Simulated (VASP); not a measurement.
# Rh (Pm-3m) in VASP: settings compared

Aim: see how the results for Rh move with the level of theory and the settings. Levels: r2SCAN, PBE. Tasks: single point.

All numbers are computed with VASP 6.6.1; they aren't measurements. Logs are shortened: lines on timing, memory, paths and dates and some standing lists are left out, and cuts for length are marked.

## (1) The cell of the first run

Symmetry: Pm-3m, No. 221, cubic system. Conventional cell: a = 2.502 Å, b = 2.502 Å, c = 2.502 Å, α = 90.00°, β = 90.00°, γ = 90.00°. Rh (site symmetry m-3m) has 6 Rh at 2.50 Å within 3.3 Å.

This isn't the form of Rh at room conditions, which is fcc.

## (2) Single point, r2SCAN (15.66 Å³/atom)

File POSCAR:

```
Rh
1.0
    2.5018275844      0.0000000000      0.0000000000
    0.0000000000      2.5018275844      0.0000000000
    0.0000000000      0.0000000000      2.5018275844
Rh
1
Direct
    0.0000000000      0.0000000000      0.0000000000
```

File INCAR.step1:

```
ALGO = Normal
EDIFF = 1E-5
ENCUT = 550
GGA = PE
GGA_COMPAT = False
ISMEAR = -1
LASPH = True
LCHARG = False
LREAL = False
LWAVE = True
NBANDS = 14
NELM = 120
PREC = Accurate
SIGMA = 0.08
```

File INCAR.step2:

```
ALGO = Normal
EDIFF = 1E-6
ENCUT = 550
GGA_COMPAT = False
ISIF = 2
ISMEAR = -1
ISTART = 1
LASPH = True
LCHARG = False
LMIXTAU = True
LREAL = False
LWAVE = False
METAGGA = R2SCAN
NBANDS = 14
NELM = 120
PREC = Accurate
SIGMA = 0.08
```

File KPOINTS:

```
k-points
0
Gamma
  14 14 14
```

Potentials or basis: VASP PAW PBE potentials, release 64 (Rh_pv).

Command:

```sh
$ cat potpaw_PBE.64/Rh_pv/POTCAR > POTCAR
$ cp INCAR.step1 INCAR
$ mpirun -np 1 vasp_std > vasp.out
$ cp INCAR.step2 INCAR
$ mpirun -np 1 vasp_std > vasp.out
```

OUTCAR:

```text
EDIFF = 1E-6
   ENCUT = 550
   ISIF = 2
   ISMEAR = -1
   ISTART = 1
   LASPH = True
   LREAL = False
   METAGGA = R2SCAN
   NELM = 120
   PREC = Accurate

 ion  position               nearest neighbor table
   1  0.000  0.000  0.000-

  LATTYP: Found a simple cubic cell.
 ALAT       =     2.5018275844

  Lattice vectors:

 A1 = (   2.5018275844,   0.0000000000,   0.0000000000)
 A2 = (   0.0000000000,   2.5018275844,   0.0000000000)
 A3 = (   0.0000000000,   0.0000000000,   2.5018275844)

Analysis of symmetry for initial positions (statically):
=====================================================================
 Subroutine PRICEL returns:
 Original cell was already a primitive cell.

 Routine SETGRP: Setting up the symmetry group for a
 simple cubic supercell.

 Subroutine GETGRP returns: Found 48 space group operations
 (whereof 48 operations were pure point group operations)
 out of a pool of 48 trial point group operations.

The static configuration has the point symmetry O_h .

Analysis of symmetry for dynamics (positions and initial velocities):
=====================================================================
 Subroutine PRICEL returns:
 Original cell was already a primitive cell.

 Routine SETGRP: Setting up the symmetry group for a
 simple cubic supercell.

 Subroutine GETGRP returns: Found 48 space group operations
 (whereof 48 operations were pure point group operations)
 out of a pool of 48 trial point group operations.

The dynamic configuration has the point symmetry O_h .

 Subroutine INISYM returns: Found 48 space group operations
 (whereof 48 operations are pure point group operations),
 and found     1 'primitive' translations

----------------------------------------------------------------------------------------

                                     Primitive cell

  volume of cell :      15.6593

  direct lattice vectors                    reciprocal lattice vectors
     2.501827584  0.000000000  0.000000000     0.399707800  0.000000000  0.000000000
     0.000000000  2.501827584  0.000000000     0.000000000  0.399707800  0.000000000
     0.000000000  0.000000000  2.501827584     0.000000000  0.000000000  0.399707800

  length of vectors
     2.501827584  2.501827584  2.501827584     0.399707800  0.399707800  0.399707800

  position of ions in fractional coordinates (direct lattice)
     0.000000000  0.000000000  0.000000000

  ion indices of the primitive-cell ions
   primitive index   ion index
                 1           1

----------------------------------------------------------------------------------------

 KPOINTS: k-points

Automatic generation of k-mesh.
 Grid dimensions read from file:
 generate k-points for:   14   14   14

 Generating k-lattice:

  Cartesian coordinates                     Fractional coordinates (reciprocal lattice)
     0.028550557  0.000000000  0.000000000     0.071428571  0.000000000  0.000000000
     0.000000000  0.028550557  0.000000000     0.000000000  0.071428571  0.000000000
     0.000000000  0.000000000  0.028550557     0.000000000  0.000000000  0.071428571

  Length of vectors
     0.028550557  0.028550557  0.028550557

  Shift w.r.t. Gamma in fractional coordinates (k-lattice)
     0.000000000  0.000000000  0.000000000

 Subroutine IBZKPT returns following result:
 ===========================================

 Found    120 irreducible k-points:

 Following reciprocal coordinates:
            Coordinates               Weight
  0.000000  0.000000  0.000000      1.000000
  0.071429  0.000000  0.000000      6.000000
  0.142857  0.000000  0.000000      6.000000
  0.214286  0.000000  0.000000      6.000000
  0.285714  0.000000  0.000000      6.000000
  0.357143  0.000000  0.000000      6.000000
[... 16 lines left out ...]
  0.285714  0.214286  0.000000     24.000000
  0.357143  0.214286  0.000000     24.000000
 [... further k-points ...]
   k-points           NKPTS =    120   k-points in BZ     NKDIM =    120   number of bands    NBANDS=     14
   number of dos      NEDOS =    301   number of ions     NIONS =      1
   total plane-waves  NPLWV =   8000
   dimension x,y,z NGX =    20 NGY =   20 NGZ =   20
   dimension x,y,z NGXF=    40 NGYF=   40 NGZF=   40
   ions per type =               1
   NGX,Y,Z   is equivalent  to a cutoff of  13.29, 13.29, 13.29 a.u.
   NGXF,Y,Z  is equivalent  to a cutoff of  26.58, 26.58, 26.58 a.u.
 SYSTEM =  unknown system
   PREC   = accura    normal or accurate (medium, high low for compatibility)
   ISTART =      1    job   : 0-new  1-cont  2-samecut
   ICHARG =      0    charge: 1-file 2-atom 10-const
   ISPIN  =      1    spin polarized calculation?
   LNONCOLLINEAR =      F non collinear calculations
   LSORBIT =      F    spin-orbit coupling
   LASPH  =      T    aspherical Exc in radial PAW
   ENCUT  =  550.0 eV  40.42 Ry    6.36 a.u.   4.78  4.78  4.78*2*pi/ulx,y,z
   NELM   =    120;   NELMIN=  2; NELMDL=  0     # of ELM steps
   EDIFF  = 0.1E-05   stopping-criterion for ELM
   LREAL  =      F    real-space projection
[... 7 lines left out ...]
   TEBEG  =    0.0;   TEEND  =   0.0 temperature during run
   PSTRESS=    0.0 pullay stress
   NELECT =      15.0000    total number of electrons
   NUPDOWN=      -1.0000    fix difference up-down
   EMIN   =  10.00;   EMAX   =-10.00  energy-range for DOS
   EFERMI =   0.00;   METHOD = LEGACY
   ISMEAR =    -1;   SIGMA  =   0.08  broadening in eV -4-tet -1-fermi 0-gaus
   EFERMI_NEDOS =   21; number of points for ismear=-14 and -15
   IALGO  =     38    algorithm
   IMIX   =      4    mixing-type and parameters
     AMIX     =   0.40;   BMIX     =  1.00
     AMIX_MAG =   1.60;   BMIX_MAG =  1.00
  volume/ion in A,a.u.               =      15.66       105.67
  Fermi-wavevector in a.u.,A,eV,Ry     =   1.613793  3.049627 35.434039  2.604328
  Thomas-Fermi vector in A             =   2.708806
   LORBIT       =      0    0 simple, 1 ext, 2 COOP (PROOUT), +10 PAW based schemes
   METAGGA = R2SCAN    functional components
   LHFCALC =     F    Hartree Fock is set to
   AEXX    =    0.0000 exact exchange contribution
   IVDW    =     0    specifies the selected vdW correction
   LEPSILON=     F    determine dielectric tensor
   LRPA    =     F    only Hartree local field effects (RPA)
 non-spin polarized calculation
  energy-cutoff  :      550.00
  volume of cell :       15.66
 maximum number of plane-waves:       480
 NGX is ok and might be reduce to    20
   NGX =  9   NGY =  9   NGZ =  9

 number of electron      14.9999993 magnetization

 Free energy of the ion-electron system (eV)
  ---------------------------------------------------
  ext. energy  EPLUGINS =         0.00000000
  ---------------------------------------------------
  free energy    TOTEN  =       -23.36269946 eV

  energy without entropy =      -23.33181594  energy(sigma->0) =      -23.34725770

 E-fermi :   9.7106     XC(G=0): -13.9410

 val. band max:        9.7094556478   @ k =   0.5000   0.2143   0.0714
 cond. band min:       9.7205894008   @ k =   0.3571   0.1429   0.0000
 fundamental gap:      0.0111337530
 Fermi energy:         9.7105764031

 k-point     1 :       0.0000    0.0000    0.0000
  band No.  band energies     occupation
      1     -37.7352      2.00000
      2     -37.7352      2.00000
      3     -37.7352      2.00000
      4       2.6470      2.00000
      5       4.1246      2.00000
      6       4.1246      2.00000
      7      10.5187      0.00008
      8      10.5187      0.00008
      9      10.5187      0.00008
     10      27.5946      0.00000
     11      27.5946      0.00000
     12      27.5946      0.00000
     13      27.8698      0.00000
     14      35.3789      0.00000

 k-point     2 :       0.0714    0.0000    0.0000
  band No.  band energies     occupation
      1     -37.7791      2.00000
      2     -37.7316      2.00000
      3     -37.7316      2.00000
      4       2.8033      2.00000
      5       4.1560      2.00000
      6       4.2756      2.00000
      7      10.3806      0.00046
      8      10.3806      0.00046
      9      10.5295      0.00007
     10      26.5619      0.00000
     11      27.8706      0.00000
     12      27.8714      0.00000
     13      27.8714      0.00000
     14      34.6228      0.00000

 k-point     3 :       0.1429    0.0000    0.0000
  band No.  band energies     occupation
      1     -37.9010      2.00000
      2     -37.7213      2.00000
      3     -37.7213      2.00000
      4       3.2057      2.00000
      5       4.2452      2.00000
      6       4.7649      2.00000
      7      10.0105      0.04599
      8      10.0105      0.04599
      9      10.5599      0.00005
     10      24.4646      0.00000
     11      27.8707      0.00000
     12      28.6488      0.00000
     13      28.6488      0.00000
     14      33.0870      0.00000

 k-point     4 :       0.2143    0.0000    0.0000
  band No.  band energies     occupation
      1     -38.0746      2.00000
      2     -37.7064      2.00000
      3     -37.7064      2.00000
      4       3.7073      2.00000
      5       4.3770      2.00000
      6       5.6477      2.00000
      7       9.5141      1.84193
      8       9.5141      1.84193
      9      10.6040      0.00003
     10      22.2223      0.00000
     11      27.8709      0.00000
     12      29.7967      0.00000
     13      29.7967      0.00000
     14      31.4853      0.00000

 k-point     5 :       0.2857    0.0000    0.0000
  band No.  band energies     occupation
      1     -38.2639      2.00000
      2     -37.6899      2.00000
      3     -37.6899      2.00000
      4       4.2069      2.00000
      5       4.5279      2.00000
      6       6.8632      2.00000
      7       9.0065      1.99970
      8       9.0065      1.99970
      9      10.6535      0.00002
     10      20.1371      0.00000
     11      27.8711      0.00000
[... 276 lines left out ...]
 k-point    22 :       0.2143    0.2143    0.0000
  band No.  band energies     occupation
      1     -38.0495      2.00000
      2     -38.0319      2.00000
      3     -37.6781      2.00000
      4       4.4518      2.00000
      5       5.5362      2.00000
      6       6.1730      2.00000
      7       8.8200      1.99997
      8       9.5455      1.77462
      9       9.7405      0.81494
     10      23.1990      0.00000
     11      24.4078      0.00000
     12      27.8719      0.00000
     13      31.7205      0.00000
     14      32.0317      0.00000

 k-point    23 :       0.2857    0.2143    0.0000
  band No.  band energies     occupation
      1     -38.2277      2.00000
      2     -38.0209      2.00000
      3     -37.6619      2.00000
      4       4.7293      2.00000
      5       5.7114      2.00000
      6       6.8255      2.00000
      7       9.1070      1.99894
      8       9.1373      1.99846
      9       9.7323      0.86505
     10      21.3190      0.00000
     11      25.0368      0.00000
     12      27.8718      0.00000
     13      31.0577      0.00000
     14      33.3995      0.00000

 k-point    24 :       0.3571    0.2143    0.0000
  band No.  band energies     occupation
      1     -38.3928      2.00000
      2     -38.0035      2.00000
      3     -37.6472      2.00000
      4       4.9745      2.00000
      5       5.7088      2.00000
      6       7.0626      2.00000
      7       8.7342      1.99999
      8       9.7898      0.54175
      9      10.3093      0.00112
     10      19.2665      0.00000
     11      26.0672      0.00000
     12      27.8719      0.00000
     13      30.3430      0.00000
     14      34.3772      0.00000

 [... further k-points ...]

------------------------ aborting loop because EDIFF is reached ----------------------------------------

  FORCE on cell =-STRESS in cart. coord.  units (eV):
  Direction    XX          YY          ZZ          XY          YZ          ZX
  --------------------------------------------------------------------------------------
  -------------------------------------------------------------------------------------
  Total        0.3594101      0.3594101      0.3594101      0.0000000      0.0000000      0.0000000
  in kB       36.7729737     36.7729737     36.7729737      0.0000000      0.0000000      0.0000000
  external PRESSURE =      36.7729737 kB  Pullay stress =       0.0000000 kB

 VOLUME and BASIS-vectors are now :
 -----------------------------------------------------------------------------
  energy-cutoff  :      550.00
  volume of cell :       15.66
      direct lattice vectors                 reciprocal lattice vectors
     2.501827584  0.000000000  0.000000000     0.399707800  0.000000000  0.000000000
     0.000000000  2.501827584  0.000000000     0.000000000  0.399707800  0.000000000
     0.000000000  0.000000000  2.501827584     0.000000000  0.000000000  0.399707800

 POSITION                                       TOTAL-FORCE (eV/Angst)
 -----------------------------------------------------------------------------------
      0.00000      0.00000      0.00000         0.000000      0.000000      0.000000
 -----------------------------------------------------------------------------------
    total drift:                                0.000000      0.000000      0.000000

  FREE ENERGIE OF THE ION-ELECTRON SYSTEM (eV)
  ---------------------------------------------------
  free  energy   TOTEN  =       -23.3626994604 eV

  energy  without entropy=      -23.3318159439  energy(sigma->0) =      -23.34725770
```

Wall time 75 s (1 thread of Intel Xeon 8481C, shared host); peak memory 0.15 GiB.

Results:

```yaml
Free_energy: -23.3627 eV
Pressure: 3.7 GPa
Band_gap_on_the_k_mesh: zero (an odd number of electrons rules out a gap without spin polarisation)
```

Levels at points of the mesh, in eV from the Fermi level:
| k point | band 3 | band 4 | band 5 | band 6 | band 7 | band 8 | band 9 | band 10 | band 11 | band 12 |
| --- | --- | --- | --- | --- | --- | --- | --- | --- | --- | --- |
| (0.00, 0.00, 0.00) | -47.45 | -7.06 | -5.59 | -5.59 | 0.81 | 0.81 | 0.81 | 17.88 | 17.88 | 17.88 |
| (0.50, 0.00, 0.00) | -47.37 | -4.91 | -4.62 | -1.51 | -1.51 | 0.16 | 1.03 | 6.79 | 18.16 | 18.40 |
| (0.50, 0.50, 0.00) | -47.30 | -6.06 | -3.95 | -1.06 | -1.06 | 2.54 | 6.12 | 6.12 | 14.28 | 14.80 |
| (0.50, 0.50, 0.50) | -48.09 | -4.87 | -4.87 | -4.87 | 2.69 | 2.69 | 10.85 | 13.02 | 13.02 | 13.02 |

Caveat: the cell stands under pressure; the PAW data sets were made with another functional, which shifts forces and pressure a little.

(Continued in part 2 of 2.)

The gap in the log of VASP goes by the Fermi energy; the results here count the filled bands.